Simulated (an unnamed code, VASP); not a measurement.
# Two plane-wave programs on CuAs

INCAR

```
SYSTEM = CuAs
PREC = Accurate
ENCUT = 600
EDIFF = 1E-6
ISMEAR = 0
SIGMA = 0.1
LREAL = .False.
LASPH = .True.
NELM = 100
ALGO = Normal
ISIF = 3
LWAVE = .False.
LCHARG = .False.
GGA = CA
IBRION = 2
NSW = 100
EDIFFG = -0.005
```

File KPOINTS:

```
regular mesh
0
Gamma
  12 12 8
  0 0 0
```

Contents of POSCAR:

```
CuAs
1.0
    3.8297077044      0.0000000000      0.0000000000
   -1.9148538522      3.3166241610      0.0000000000
    0.0000000000      0.0000000000      4.9600273100
Cu As
2 2
Direct
    0.0000000000      0.0000000000      0.5000000000
    0.0000000000      0.0000000000      0.0000000000
    0.6666666700      0.3333333300      0.7500000000
    0.3333333300      0.6666666700      0.2500000000
```

Input for the unnamed code:

```yaml
crystal:
  lattice:
    - [3.8297077044, 0.0, 0.0]
    - [-1.9148538522, 3.316624161, 0.0]
    - [0.0, 0.0, 4.96002731]
  atoms:
    - { symbol: Cu, position: [0.0, 0.0, 0.5] }
    - { symbol: Cu, position: [0.0, 0.0, 0.0] }
    - { symbol: As, position: [0.66666667, 0.33333333, 0.75] }
    - { symbol: As, position: [0.33333333, 0.66666667, 0.25] }
basis:
  ecutwfc: 520.0
kpoints:
  mp_grid: { grid: [12, 12, 8] }
hamiltonian:
  xc: lda
scf:
  occupations: { method: gaussian, width: 0.1 }
output:
  forces: true
  stress: true
  eigenvalues: true
  write_density: true
  write_potential: true
  elf: true
  volumetric_format: npy
relax:
  adjacent_minimum: "off"
  f_tol: 0.005
  max_steps: 80
  cell: { stress_tol: 0.05 }
```

Alike in both runs: task relaxation of cell and atoms; functional LDA; k mesh 12 × 12 × 8; occupations gaussian, width 0.1 eV; no spin polarisation.

```csv
,VASP,unnamed code
version,VASP 6.6.1,unnamed code
potentials or method,"VASP PAW LDA potentials, release 64 (Cu, As)","scalar-relativistic, plane waves, PAW"
plane-wave cutoff (eV),600,520
valence electrons in the cell,32,68
```

VASP gave:

- gap on the k mesh at the Fermi level, each at its own relaxed structure (eV): none
- relaxed volume (Å³/atom): 15.09
- relaxed length of the cell vector where the two differ most in proportion (Å): 3.785

Task: What did the unnamed code give for the same quantities?

Result: gap on the k mesh at the Fermi level, each at its own relaxed structure (eV): none; relaxed volume (Å³/atom): 15.03; relaxed length of the cell vector where the two differ most in proportion (Å): 3.780.

LDA's correlation is that of Perdew and Zunger in VASP and of Perdew and Wang (1992) in the unnamed code. A gap of «none» marks a metal or a gap that the smearing closes. VASP's potentials hold 32 valence electrons a cell and the unnamed code's 68, so a difference there can come from the potentials and not from the codes.

Run times:

|  | unnamed code | VASP |
| --- | --- | --- |
| wall time | 58 s | not given |
| run on | 2 threads | 1 core |
| processor | Arm Neoverse V1 | Intel Xeon 6975P-C (Granite Rapids) |
| launch command | `dft run input.yaml --threads 2 --pin off --max-ram 4096MiB --backend cpu --events-out ev --progress --plain --runs-dir out` | `mpirun -np 1 vasp_std > vasp.out` |

Each time is that of a single run on a host shared with other jobs, which can slow it. The unnamed code's time covers its whole relaxation, of 5 steps. The unnamed code was a development build. These times show the scale of the cost.
